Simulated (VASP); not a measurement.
# CoSi2: single point with PBEsol

Crystal: CoSi2.

```xyz
3
Lattice="0.0000 2.6563 2.6563 2.6563 0.0000 2.6563 2.6563 2.6563 0.0000" Properties=species:S:1:pos:R:3 pbc="T T T"
Co   -0.0758   -0.0758    0.0000
Si    1.4077    1.4077    1.3281
Si    4.0639    4.0639    3.9844
```

This cell differs from its parent crystal: atoms displaced along a vibrational mode.

```
Program                : VASP 6.6.1
Task                   : single point
Functional             : PBEsol
Potentials or basis    : VASP PAW PBE potentials, release 64 (Co, Si)
Cutoff                 : 520 eV
k mesh                 : 16 × 16 × 16
Occupations            : gaussian, width 0.15 eV
Spin                   : no spin polarisation
Dipole correction      : no
Further INCAR settings : ALGO = Normal; EDIFF = 1e-07; NBANDS = 16
```

```yaml
Pressure: 4.4 GPa
Largest_force: 2.974 eV/Å
Band_gap_on_the_k_mesh: zero (an odd number of electrons rules out a gap without spin polarisation)
```

Forces in eV/Å, atoms in the order of the input:
```
Co   2.103  2.103  0.000
Si  -1.051 -1.051  0.568
Si  -1.051 -1.051 -0.568
```

Stress tensor (GPa, compression positive):
```
3.88 4.49 0.00
4.49 3.88 0.00
0.00 0.00 5.39
```

Levels at points of the mesh, in eV from the Fermi level:
| k point | band 7 | band 8 | band 9 | band 10 | band 11 | band 12 |
| --- | --- | --- | --- | --- | --- | --- |
| (0.00, 0.00, 0.00) | 0.86 | 2.94 | 3.01 | 3.43 | 3.52 | 4.03 |
| (0.50, 0.00, 0.00) | -1.85 | -0.34 | -0.23 | 2.19 | 3.49 | 3.98 |
| (0.00, 0.00, 0.50) | -1.76 | -0.48 | -0.27 | 2.49 | 3.51 | 3.69 |
| (0.50, 0.50, 0.00) | -2.07 | -1.95 | -1.46 | 1.61 | 2.84 | 8.57 |
| (0.00, 0.50, 0.50) | -2.01 | -1.91 | -1.50 | 1.59 | 2.82 | 8.66 |

It took 2.4 min on 1 thread of Intel(R) Xeon(R) 6975P-C (Granite Rapids), with other jobs on the host, peak memory 0.45 GiB.

Caveat: the cell differs from its parent crystal (atoms displaced along a vibrational mode); the cell stands under pressure; the PAW data sets were made with another functional, which shifts forces and pressure a little; the run has no spin polarisation. Spin polarisation is off, so any magnetic state and its effect on volume and gap are missing.
